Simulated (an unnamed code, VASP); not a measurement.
# P: VASP beside the unnamed code

The input INCAR:

```
PREC = Accurate
ENCUT = 500
EDIFF = 1E-7
ISMEAR = -1
SIGMA = 0.03
LREAL = F
LASPH = T
NELM = 120
ALGO = Normal
ISIF = 3
LWAVE = F
LCHARG = F
GGA = PE
IBRION = 2
NSW = 100
EDIFFG = -0.005
GGA_COMPAT = F
NELMIN = 4
```

File KPOINTS:

```
Automatic mesh
0
Gamma
  15 15 15
```

POSCAR

```
P
1.0
    2.2322827293      0.0000000000      0.0000000000
    0.0000000000      2.2322827293      0.0000000000
    0.0000000000      0.0000000000      2.2322827293
P
1
Direct
    0.0000000000      0.0000000000      0.0000000000
```

Input for the unnamed code:

```yaml
crystal:
  lattice:
    - [2.2322827293, 0.0, 0.0]
    - [0.0, 2.2322827293, 0.0]
    - [0.0, 0.0, 2.2322827293]
  atoms:
    - { symbol: P, position: [0.0, 0.0, 0.0] }
kpoints:
  mp_grid: { grid: [15, 15, 15] }
scf:
  occupations: { method: fermi_dirac, width: 0.03 }
hamiltonian:
  xc: pbe
  pseudopotentials: { kind: paw, paw: { folder: soft_1 } }
output:
  forces: true
  stress: true
relax:
  f_tol: 0.005
  max_steps: 80
  cell: {}
```

Alike in both runs: task relaxation of cell and atoms; functional PBE; k mesh 15 × 15 × 15; occupations fermi-dirac, width 0.03 eV; no spin polarisation.

|  | VASP | unnamed code |
| --- | --- | --- |
| version | VASP 6.6.1 | unnamed code |
| potentials or method | VASP PAW PBE potentials, release 64 (P) | PAW with the unnamed code's earlier generated frozen-core files (soft_1), scalar-relativistic |
| plane-wave cutoff (eV) | 500 | 420 |
| valence electrons in the cell | 5 | 5 |

```tsv
	VASP	unnamed code	unnamed code less VASP
relaxed volume (Å³/atom)	14.60	14.64	+0.038
relaxed cell length with the largest relative difference (Å)	2.444	2.446	+0.0021
```

Noted on VASP's run: the volume moved by over 15 %.

Cost of the runs:

- unnamed code: 6.2 s of wall time on 1 thread of an Arm Neoverse V1, started by `dft run input.yaml --threads 1 --pin off --max-ram 2048MiB --backend cpu --events-out ev --progress --plain --runs-dir out`.

Each time is that of a single run on a shared host, so it is rough. The unnamed code's time covers its whole relaxation, of 8 steps. The unnamed code was a development build. These times show the scale of the cost.
